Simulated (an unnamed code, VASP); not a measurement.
# One calculation of MgSe, two programs

File INCAR:

```
  ALGO = Normal
  EDIFF = 1E-6
  ENCUT = 600
  GGA = PS
  GGA_COMPAT = F
  ISIF = 2
  ISMEAR = -1
  LASPH = T
  LCHARG = F
  LREAL = F
  LWAVE = F
  NBANDS = 16
  NELM = 120
  PREC = Accurate
  SIGMA = 0.01
```

Contents of KPOINTS:

```
k-points
0
Gamma
  7 7 4
```

The input POSCAR:

```
MgSe
1.0
    4.2073484884      0.0000000000      0.0000000000
   -2.1036742442      3.6436706736      0.0000000000
    0.0000000000      0.0000000000      6.7939192723
Mg Se
2 2
Direct
    0.6666666667      0.3333333333      0.4983122400
    0.3333333333      0.6666666667      0.9983122400
    0.6666666667      0.3333333333      0.8766877600
    0.3333333333      0.6666666667      0.3766877600
```

Input for the unnamed code:

```yaml
crystal:
  lattice:
    - [4.2073484884, 0.0, 0.0]
    - [-2.1036742442, 3.6436706736, 0.0]
    - [0.0, 0.0, 6.7939192723]
  atoms:
    - { symbol: Mg, position: [0.6666666667, 0.3333333333, 0.49831224] }
    - { symbol: Mg, position: [0.3333333333, 0.6666666667, 0.99831224] }
    - { symbol: Se, position: [0.6666666667, 0.3333333333, 0.87668776] }
    - { symbol: Se, position: [0.3333333333, 0.6666666667, 0.37668776] }
kpoints:
  mp_grid: { grid: [7, 7, 4] }
  band_path:
    path:
      - [0.0, 0.0, 0.0]
      - [0.5, 0.0, 0.0]
      - [0.3333333333, 0.3333333333, 0.0]
      - [0.0, 0.0, 0.0]
      - [0.0, 0.0, 0.5]
      - [0.5, 0.0, 0.5]
      - [0.3333333333, 0.3333333333, 0.5]
      - [0.0, 0.0, 0.5]
      - [0.5, 0.0, 0.5]
    npoints: 5
scf:
  occupations: { method: fermi_dirac, width: 0.01 }
hamiltonian:
  xc: pbesol
  pseudopotentials: { kind: all_electron, lapw: { basis_error: 0.0005 } }
output:
  forces: true
  stress: true
  eigenvalues: true
```

Change from the starting cell: volume scaled by 0.99.

Alike in both runs: task single point; functional PBEsol; k mesh 7 × 7 × 4; occupations fermi-dirac, width 0.01 eV; no spin polarisation.

|  | VASP | unnamed code |
| --- | --- | --- |
| version | VASP 6.6.1 | unnamed code |
| potentials or method | VASP PAW PBE potentials, release 64 (Mg, Se), cutoff 600 eV | all-electron LAPW, scalar-relativistic |

|  | VASP | unnamed code | unnamed code less VASP |
| --- | --- | --- | --- |
| gap on the k mesh at the Fermi level (eV) | 2.56 | 2.56 | -0.002 |
| pressure (GPa) | 0.2 | 0.2 | -0.02 |
| traceless stress, the component that is largest in VASP (GPa) | -0.05 | -0.05 | -0.002 |
| rms of the force components (eV/Å) | 0.008 | 0.008 | +0.0001 |

VASP's potentials were made for PBE, not for PBEsol. Atom by atom the forces differ by 0.000 eV/Å (rms over components). The unnamed code ran all-electron here, and VASP with PAW potentials.

Cost of the runs:

|  | unnamed code | VASP |
| --- | --- | --- |
| wall time | 61 s | not given |
| run on | 1 thread | 1 core |
| processor | Arm Neoverse V1 | Intel Xeon Platinum 8488C (Sapphire Rapids) |
| launch command | `dft run input.yaml --threads 1 --pin off --max-ram 6144MiB --backend cpu --events-out ev --progress --plain --runs-dir out` | `mpirun -np 1 vasp_std > vasp.out` |

Each time is that of a single run on a shared host, so it is rough. A run may also have computed things that aren't shown. The unnamed code was a development build. These times show the scale of the cost.
